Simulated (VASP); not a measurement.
A run of VASP 6.6.1 is set up as follows.

The input INCAR:

```
SYSTEM = Mn2As
PREC = Accurate
ENCUT = 520
EDIFF = 1E-6
ISMEAR = -1
SIGMA = 0.05
LREAL = .FALSE.
LASPH = .TRUE.
NELM = 150
ALGO = Fast
ISIF = 2
LWAVE = .FALSE.
LCHARG = .TRUE.
ISPIN = 2
MAGMOM = 0 0 4 4 4 4
LORBIT = 11
LMAXMIX = 4
GGA = PS
LELF = .TRUE.
LVHAR = .TRUE.
NBANDS = 44
```

KPOINTS

```
regular mesh
0
G
  7 7 5
  0 0 0
```

Contents of POSCAR:

```
Mn2As
1.0
    3.5435452461      0.0000000000      0.0000000000
    0.0000000000      3.5435452461      0.0000000000
    0.0000000000      0.0000000000      6.2389261915
As Mn
2 4
Direct
    0.0000000000      0.5000000000      0.7372515861
    0.5000000000      0.0000000000      0.2627484139
    0.0000000000      0.5000000000      0.3530823925
    0.5000000000      0.0000000000      0.6469176075
    0.5000000000      0.5000000000      0.0000000000
    0.0000000000      0.0000000000      0.0000000000
```

Potentials or basis: VASP PAW PBE potentials, release 64 (As, Mn_pv).

Command:

```console
$ cat potpaw_PBE.64/As/POTCAR potpaw_PBE.64/Mn_pv/POTCAR > POTCAR
$ mpirun -np 1 vasp_std > vasp.out
```

Task: Estimate the site moments.

Result: As -0.10; Mn +2.89, +2.02 (each value once) μB.

Task: What does it give for the net moment?

Result: 9.73 μB per cell.

Task: What does it give for the pressure?

Result: 0.6 GPa.

Task: Predict the largest force.

Result: 0.014 eV/Å.

Forces in eV/Å, atoms in the order of the input:
```
As   0.000  0.000 -0.014
As   0.000  0.000  0.014
Mn   0.000  0.000 -0.002
Mn   0.000  0.000  0.002
Mn   0.000  0.000  0.000
Mn   0.000  0.000  0.000
```

Caveat: the PAW data sets were made with another functional, which shifts forces and pressure a little; the run started ferromagnetic, and an antiferromagnetic order may lie lower in energy.

The PBEsol single point behind this (6 atoms in its input) took 5 min on one MPI rank of Intel Xeon Platinum 8259CL (Skylake/Cascade Lake). The host was shared with other jobs.
